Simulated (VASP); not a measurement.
Write the native input for VASP 6.6.1 that does the following.

```yaml
Task: single point
Functional: PBE
Potentials_or_basis: VASP PAW PBE potentials, release 64 (Si)
Cutoff: 520 eV
k_mesh: 8 × 8 × 3
Occupations: gaussian, width 0.05 eV
Spin: no spin polarisation
Dipole_correction: no
Further_INCAR_settings: ALGO = Normal; EDIFF = 1e-07; NBANDS = 21
```

The structure of Si lies in POSCAR:

```
Si
1.0
    2.7348811930     -2.7348811930      0.0000000000
    2.7348811930      0.0000000000     -2.7348811930
    5.9255759183      5.4697623861      5.0139488539
Si
6
Direct
    0.6666666667      0.5763944444      0.5416333333
    1.0000000000     -0.0347166667      0.2083000000
    0.3333333333      0.1875055556      0.8749666667
    0.6666666667      0.5347277778      0.7916333333
    1.0000000000      0.9236166667      0.4583000000
    0.3333333333      0.3125055556      0.1249666667
```

This cell differs from its parent crystal: the part above a cut slid along it.

These files were run (other wordings do the same):

INCAR

```
PREC = Accurate
ENCUT = 520
EDIFF = 1E-7
ISMEAR = 0
SIGMA = 0.05
LREAL = False
LASPH = True
NELM = 60
ALGO = Normal
ISIF = 2
LWAVE = False
LCHARG = False
GGA = PE
NBANDS = 21
```

KPOINTS

```
Automatic mesh
0
Gamma
  8 8 3
```

Potentials or basis: VASP PAW PBE potentials, release 64 (Si).

Launch:

```bash
$ cat potpaw_PBE.64/Si/POTCAR > POTCAR
$ mpirun -np 1 vasp_std > vasp.out
```

It gave:

```json
{"Pressure": "-0.5 GPa", "Largest force": "0.799 eV/Å", "Band gap on the k mesh": "zero (bands 12 and 13 overlap by 0.13 eV)"}
```

Caveat: the cell differs from its parent crystal (the part above a cut slid along it); the stress differs along the axes, from -3 to 2 GPa; semilocal functionals underestimate gaps, and a narrow one can read as zero.

It took 2.4 min on 1 thread of Intel(R) Xeon(R) 6975P-C (Granite Rapids), with other jobs on the host, peak memory 0.34 GiB.
